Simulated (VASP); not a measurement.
A run of VASP 6.6.1 is set up as follows.

The input INCAR:

```
PREC = Accurate
ENCUT = 520
EDIFF = 1E-7
ISMEAR = -1
SIGMA = 0.1
LREAL = F
LASPH = T
NELM = 60
ALGO = Normal
ISIF = 2
LWAVE = F
LCHARG = F
GGA = PE
NBANDS = 60
```

File KPOINTS:

```
Automatic mesh
0
Gamma
  4 3 4
  0.5 0 0
```

POSCAR

```
FeOs2
1.0
    5.4939570000      0.1365010000      0.5506400000
    0.1101380000      6.5960090000      1.4596040000
    0.9861300000      0.5188440000      4.9960140000
Os Fe
8 4
Direct
    0.0864280000      0.9739550000      0.3572240000
    0.3618020000      0.9797170000      0.7732260000
    0.6364660000      0.5913610000      0.0328980000
    0.3335680000      0.2849530000      0.3366420000
    0.6486350000      0.0042020000      0.2825160000
    0.1724470000      0.6236950000      0.0752990000
    0.3361160000      0.6521050000      0.4739240000
    0.9567710000      0.3118110000      0.0633600000
    0.4099550000      0.3251280000      0.8130390000
    0.8260880000      0.6585680000      0.4823720000
    0.9109960000      0.9016540000      0.8752130000
    0.8868380000      0.2631560000      0.6369040000
```

Potentials or basis: VASP PAW PBE potentials, release 64 (Os, Fe).

Launch:

```bash
$ cat potpaw_PBE.64/Os/POTCAR potpaw_PBE.64/Fe/POTCAR > POTCAR
$ mpirun -np 1 vasp_std > vasp.out
```

Question: What does it give for the pressure?

Answer: 3.2 GPa.

Question: Estimate the band gap on the k mesh.

Answer: Zero (bands 48 and 49 overlap by 0.11 eV).

Question: Predict the largest force.

Answer: 2.780 eV/Å.

Forces in eV/Å, atoms in the order of the input:
```
Os  -0.513 -0.908  0.814
Os   1.202  0.174  0.138
Os   2.252  1.265 -1.027
Os  -0.302  0.599  1.901
Os  -0.563 -1.127 -1.458
Os  -1.605  1.001 -0.132
Os   0.751 -0.701  1.132
Os  -0.233  0.545 -2.310
Fe   1.205  0.580 -0.098
Fe  -1.071 -0.551  0.352
Fe  -0.778 -0.426  0.334
Fe  -0.345 -0.451  0.355
```

Caveat: spin-orbit coupling is left out, which moves the levels of the heavy elements; the run has no spin polarisation. Spin polarisation is off, so any magnetic state and its effect on volume and gap are missing.

Time and hardware: the PBE single point behind this (12 atoms in its input) needed 13 min of wall time on one MPI rank of Intel Xeon 6975P-C (Granite Rapids). The host was shared with other jobs.
